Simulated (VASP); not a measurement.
# Os (Fd-3m) in VASP: further runs

Runs on Os. Level: r2SCAN. Tasks: single point.

All numbers are computed with VASP 6.6.1; they aren't measurements. Logs are shortened: lines on timing, memory, paths and dates and some standing lists are left out, and cuts for length are marked.

**1. The cell of the first run**

It takes space group Fd-3m (No. 227, cubic). Conventional cell: a = 5.591 Å, b = 5.591 Å, c = 5.591 Å, α = 90.00°, β = 90.00°, γ = 90.00°. Os (site symmetry -43m) has 4 Os at 2.42 Å within 3.2 Å.

This isn't the form of Os at room conditions, which is hcp.

**2. Single point, r2SCAN (21.85 Å³/atom)**

The input, POSCAR:

```
Os
1.0
    0.0000000000      2.7955193733      2.7955193733
    2.7955193733      0.0000000000      2.7955193733
    2.7955193733      2.7955193733      0.0000000000
Os
2
Direct
    0.1250000000      0.1250000000      0.1250000000
    0.8750000000      0.8750000000      0.8750000000
```

The input, INCAR.step1:

```
PREC = Accurate
ENCUT = 520
ISMEAR = -1
SIGMA = 0.1
LREAL = False
LASPH = True
NELM = 80
NBANDS = 15
GGA = PE
ALGO = Normal
EDIFF = 1E-4
LWAVE = True
LCHARG = False
```

The input, INCAR.step2:

```
PREC = Accurate
ENCUT = 520
EDIFF = 1E-7
ISMEAR = -1
SIGMA = 0.1
LREAL = False
LASPH = True
NELM = 80
ALGO = Normal
ISIF = 2
LWAVE = False
LCHARG = True
METAGGA = R2SCAN
LMIXTAU = True
LELF = True
LVHAR = True
NBANDS = 15
ISTART = 1
```

The input, KPOINTS:

```
regular mesh
0
Gamma
  11 11 11
```

Potentials or basis: VASP PAW PBE potentials, release 64 (Os).

Run with:

```console
$ cat potpaw_PBE.64/Os/POTCAR > POTCAR
$ cp INCAR.step1 INCAR
$ mpirun -np 1 vasp_std > vasp.out
$ cp INCAR.step2 INCAR
$ mpirun -np 1 vasp_std > vasp.out
```

OUTCAR:

```text
PREC = Accurate
   ENCUT = 520
   EDIFF = 1E-7
   ISMEAR = -1
   LREAL = False
   LASPH = True
   NELM = 80
   ISIF = 2
   METAGGA = R2SCAN
   ISTART = 1

 ion  position               nearest neighbor table
   1  0.125  0.125  0.125-   2 2.42   2 2.42   2 2.42   2 2.42
   2  0.875  0.875  0.875-   1 2.42   1 2.42   1 2.42   1 2.42

  LATTYP: Found a face centered cubic cell.
 ALAT       =     5.5910387466

  Lattice vectors:

 A1 = (   0.0000000000,   2.7955193733,   2.7955193733)
 A2 = (   2.7955193733,   0.0000000000,   2.7955193733)
 A3 = (   2.7955193733,   2.7955193733,   0.0000000000)

Analysis of symmetry for initial positions (statically):
=====================================================================
 Subroutine PRICEL returns:
 Original cell was already a primitive cell.

 Routine SETGRP: Setting up the symmetry group for a
 face centered cubic supercell.

 Subroutine GETGRP returns: Found 48 space group operations
 (whereof 12 operations were pure point group operations)
 out of a pool of 48 trial point group operations.

The static configuration has the point symmetry D_3d.
 The point group associated with its full space group is O_h .

Analysis of symmetry for dynamics (positions and initial velocities):
=====================================================================
 Subroutine PRICEL returns:
 Original cell was already a primitive cell.

 Routine SETGRP: Setting up the symmetry group for a
 face centered cubic supercell.

 Subroutine GETGRP returns: Found 48 space group operations
 (whereof 12 operations were pure point group operations)
 out of a pool of 48 trial point group operations.

The dynamic configuration has the point symmetry D_3d.
 The point group associated with its full space group is O_h .

 Subroutine INISYM returns: Found 48 space group operations
 (whereof 12 operations are pure point group operations),
 and found     1 'primitive' translations

----------------------------------------------------------------------------------------

                                     Primitive cell

  volume of cell :      43.6936

  direct lattice vectors                    reciprocal lattice vectors
     0.000000000  2.795519373  2.795519373    -0.178857641  0.178857641  0.178857641
     2.795519373  0.000000000  2.795519373     0.178857641 -0.178857641  0.178857641
     2.795519373  2.795519373  0.000000000     0.178857641  0.178857641 -0.178857641

  length of vectors
     3.953461412  3.953461412  3.953461412     0.309790521  0.309790521  0.309790521

  position of ions in fractional coordinates (direct lattice)
     0.125000000  0.125000000  0.125000000
     0.875000000  0.875000000  0.875000000

  ion indices of the primitive-cell ions
   primitive index   ion index
                 1           1
                 2           2

----------------------------------------------------------------------------------------

 KPOINTS: regular mesh

Automatic generation of k-mesh.
 Grid dimensions read from file:
 generate k-points for:   11   11   11

 Generating k-lattice:

  Cartesian coordinates                     Fractional coordinates (reciprocal lattice)
    -0.016259786  0.016259786  0.016259786     0.090909091  0.000000000  0.000000000
     0.016259786 -0.016259786  0.016259786     0.000000000  0.090909091  0.000000000
     0.016259786  0.016259786 -0.016259786     0.000000000  0.000000000  0.090909091

  Length of vectors
     0.028162775  0.028162775  0.028162775

  Shift w.r.t. Gamma in fractional coordinates (k-lattice)
     0.000000000  0.000000000  0.000000000

 Subroutine IBZKPT returns following result:
 ===========================================

 Found     56 irreducible k-points:

 Following reciprocal coordinates:
            Coordinates               Weight
  0.000000  0.000000  0.000000      1.000000
  0.090909  0.000000  0.000000      8.000000
  0.181818  0.000000  0.000000      8.000000
  0.272727  0.000000  0.000000      8.000000
  0.363636  0.000000  0.000000      8.000000
  0.454545  0.000000  0.000000      8.000000
[... 16 lines left out ...]
 -0.272727  0.181818  0.000000     24.000000
 -0.181818  0.181818  0.000000     12.000000
 [... further k-points ...]
   k-points           NKPTS =     56   k-points in BZ     NKDIM =     56   number of bands    NBANDS=     15
   number of dos      NEDOS =    301   number of ions     NIONS =      2
   total plane-waves  NPLWV =  27000
   dimension x,y,z NGX =    30 NGY =   30 NGZ =   30
   dimension x,y,z NGXF=    60 NGYF=   60 NGZF=   60
   ions per type =               2
   NGX,Y,Z   is equivalent  to a cutoff of  12.62, 12.62, 12.62 a.u.
   NGXF,Y,Z  is equivalent  to a cutoff of  25.23, 25.23, 25.23 a.u.
 SYSTEM =  unknown system
   PREC   = accura    normal or accurate (medium, high low for compatibility)
   ISTART =      1    job   : 0-new  1-cont  2-samecut
   ICHARG =      0    charge: 1-file 2-atom 10-const
   ISPIN  =      1    spin polarized calculation?
   LNONCOLLINEAR =      F non collinear calculations
   LSORBIT =      F    spin-orbit coupling
   LASPH  =      T    aspherical Exc in radial PAW
   ENCUT  =  520.0 eV  38.22 Ry    6.18 a.u.   7.35  7.35  7.35*2*pi/ulx,y,z
   NELM   =     80;   NELMIN=  2; NELMDL=  0     # of ELM steps
   EDIFF  = 0.1E-06   stopping-criterion for ELM
   LREAL  =      F    real-space projection
   EDIFFG = 0.1E-05   stopping-criterion for IOM
   NSW    =      0    number of steps for IOM
   IBRION =     -1    ionic relax: 0-MD 1-quasi-New 2-CG
   NFREE  =      0    steps in history (QN), initial steepest desc. (CG)
   ISIF   =      2    stress and relaxation
   ISYM   =      2    0-nonsym 1-usesym 2-fastsym
   POTIM  = 0.5000    time-step for ionic-motion
   TEBEG  =    0.0;   TEEND  =   0.0 temperature during run
   PSTRESS=    0.0 pullay stress
   NELECT =      16.0000    total number of electrons
   NUPDOWN=      -1.0000    fix difference up-down
   EMIN   =  10.00;   EMAX   =-10.00  energy-range for DOS
   EFERMI =   0.00;   METHOD = LEGACY
   ISMEAR =    -1;   SIGMA  =   0.10  broadening in eV -4-tet -1-fermi 0-gaus
   EFERMI_NEDOS =   21; number of points for ismear=-14 and -15
   IALGO  =     38    algorithm
   IMIX   =      4    mixing-type and parameters
     AMIX     =   0.40;   BMIX     =  1.00
     AMIX_MAG =   1.60;   BMIX_MAG =  1.00
  volume/ion in A,a.u.               =      21.85       147.43
  Fermi-wavevector in a.u.,A,eV,Ry     =   1.171230  2.213304 18.664207  1.371781
  Thomas-Fermi vector in A             =   2.307677
   LORBIT       =      0    0 simple, 1 ext, 2 COOP (PROOUT), +10 PAW based schemes
   METAGGA = R2SCAN    functional components
   LHFCALC =     F    Hartree Fock is set to
   AEXX    =    0.0000 exact exchange contribution
   IVDW    =     0    specifies the selected vdW correction
   LEPSILON=     F    determine dielectric tensor
   LRPA    =     F    only Hartree local field effects (RPA)
 non-spin polarized calculation
  energy-cutoff  :      520.00
  volume of cell :       43.69
 maximum number of plane-waves:      1243
 NGX is ok and might be reduce to    30

 number of electron      15.9999998 magnetization

 Free energy of the ion-electron system (eV)
  ---------------------------------------------------
  ext. energy  EPLUGINS =         0.00000000
  ---------------------------------------------------
  free energy    TOTEN  =      -103.51525543 eV

  energy without entropy =     -103.45767182  energy(sigma->0) =     -103.48646362

 E-fermi :   4.0415     XC(G=0): -11.9289

 val. band max:        4.0406754959   @ k =   0.4545   0.2727   0.0909
 cond. band min:       4.0748611432   @ k =   0.3636   0.2727   0.0909
 fundamental gap:      0.0341856473
 Fermi energy:         4.0415282103

 k-point     1 :       0.0000    0.0000    0.0000
  band No.  band energies     occupation
      1      -3.6730      2.00000
      2      -0.2309      2.00000
      3      -0.2309      2.00000
      4       0.3446      2.00000
      5       0.3446      2.00000
      6       0.3446      2.00000
      7       3.5065      1.99055
      8       3.5065      1.99055
      9       3.5065      1.99055
     10       6.5600      0.00000
     11       6.5600      0.00000
     12      15.9048      0.00000
     13      15.9758      0.00000
     14      17.3775      0.00000
     15      17.3775      0.00000

 k-point     2 :       0.0909    0.0000    0.0000
  band No.  band energies     occupation
      1      -3.5203      2.00000
      2      -0.3233      2.00000
      3      -0.3233      2.00000
      4       0.3271      2.00000
      5       0.4992      2.00000
      6       0.4992      2.00000
      7       3.3444      1.99812
      8       3.4818      1.99261
      9       3.4818      1.99261
     10       6.5482      0.00000
     11       6.5482      0.00000
     12      15.2079      0.00000
     13      15.8382      0.00000
     14      17.2089      0.00000
     15      17.2103      0.00000

 k-point     3 :       0.1818    0.0000    0.0000
  band No.  band energies     occupation
      1      -3.0849      2.00000
      2      -0.4244      2.00000
      3      -0.4244      2.00000
      4       0.2847      2.00000
      5       0.7322      2.00000
      6       0.7322      2.00000
      7       2.9502      1.99996
      8       3.4725      1.99327
      9       3.4725      1.99327
     10       6.4978      0.00000
     11       6.4978      0.00000
     12      13.1212      0.00000
     13      15.1839      0.00000
     14      16.3415      0.00000
     15      16.3415      0.00000

 k-point     4 :       0.2727    0.0000    0.0000
  band No.  band energies     occupation
      1      -2.4464      2.00000
      2      -0.4138      2.00000
      3      -0.4138      2.00000
      4       0.2297      2.00000
      5       0.7959      2.00000
      6       0.7959      2.00000
      7       2.5447      2.00000
      8       3.6220      1.97030
      9       3.6220      1.97030
     10       6.3750      0.00000
     11       6.3750      0.00000
     12      10.6976      0.00000
     13      14.7594      0.00000
     14      15.3011      0.00000
     15      15.3011      0.00000
[... 307 lines left out ...]
 k-point    22 :      -0.3636    0.1818    0.0000
  band No.  band energies     occupation
      1      -1.0813      2.00000
      2      -0.4842      2.00000
      3      -0.4421      2.00000
      4       0.0582      2.00000
      5       0.5117      2.00000
      6       1.2913      2.00000
      7       3.0218      1.99993
      8       3.3211      1.99851
      9       4.4710      0.02692
     10       5.5354      0.00000
     11       6.5850      0.00000
     12       7.6083      0.00000
     13      10.9854      0.00000
     14      13.0878      0.00000
     15      15.2473      0.00000

 k-point    23 :      -0.2727    0.1818    0.0000
  band No.  band energies     occupation
      1      -1.5775      2.00000
      2      -0.6408      2.00000
      3      -0.2548      2.00000
      4       0.0830      2.00000
      5       0.4287      2.00000
      6       1.4963      2.00000
      7       2.7797      1.99999
      8       2.9805      1.99995
      9       4.6481      0.00463
     10       5.2076      0.00002
     11       6.8125      0.00000
     12       9.2844      0.00000
     13      11.1770      0.00000
     14      14.2477      0.00000
     15      15.3367      0.00000

 k-point    24 :      -0.1818    0.1818    0.0000
  band No.  band energies     occupation
      1      -2.2131      2.00000
      2      -0.7123      2.00000
      3      -0.0751      2.00000
      4       0.0280      2.00000
      5       0.5215      2.00000
      6       1.3874      2.00000
      7       2.6376      2.00000
      8       2.9845      1.99995
      9       4.2617      0.19924
     10       5.6123      0.00000
     11       6.8488      0.00000
     12      11.2667      0.00000
     13      11.9109      0.00000
     14      15.3821      0.00000
     15      15.6041      0.00000

 [... further k-points ...]

------------------------ aborting loop because EDIFF is reached ----------------------------------------

  FORCE on cell =-STRESS in cart. coord.  units (eV):
  Direction    XX          YY          ZZ          XY          YZ          ZX
  --------------------------------------------------------------------------------------
  -------------------------------------------------------------------------------------
  Total       -2.4012641     -2.4012641     -2.4012641      0.0000000     -0.0000000     -0.0000000
  in kB      -88.0507367    -88.0507367    -88.0507367      0.0000000     -0.0000000     -0.0000000
  external PRESSURE =     -88.0507367 kB  Pullay stress =       0.0000000 kB

 VOLUME and BASIS-vectors are now :
 -----------------------------------------------------------------------------
  energy-cutoff  :      520.00
  volume of cell :       43.69
      direct lattice vectors                 reciprocal lattice vectors
     0.000000000  2.795519373  2.795519373    -0.178857641  0.178857641  0.178857641
     2.795519373  0.000000000  2.795519373     0.178857641 -0.178857641  0.178857641
     2.795519373  2.795519373  0.000000000     0.178857641  0.178857641 -0.178857641

 POSITION                                       TOTAL-FORCE (eV/Angst)
 -----------------------------------------------------------------------------------
      0.69888      0.69888      0.69888         0.000000     -0.000000      0.000000
      4.89216      4.89216      4.89216         0.000000      0.000000      0.000000
 -----------------------------------------------------------------------------------
    total drift:                               -0.000000      0.000000      0.000000

  FREE ENERGIE OF THE ION-ELECTRON SYSTEM (eV)
  ---------------------------------------------------
  free  energy   TOTEN  =      -103.5152554289 eV

  energy  without entropy=     -103.4576718194  energy(sigma->0) =     -103.48646362
```

Run time: 95 s. Hardware: 1 thread of Intel Xeon 8481C, shared host; peak memory 0.19 GiB.

Results:

| Quantity | Value |
| --- | --- |
| Free energy | -103.5153 eV |
| Pressure | -8.8 GPa |
| Band gap on the k mesh | zero (bands 8 and 9 overlap by 1.00 eV) |

Caveat: the cell stands under tension; the PAW data sets were made with another functional, which shifts forces and pressure a little; spin-orbit coupling is left out, which moves the levels of the heavy elements.

(Continued in part 2 of 2.)

The gap in the log of VASP goes by the Fermi energy; the results here count the filled bands.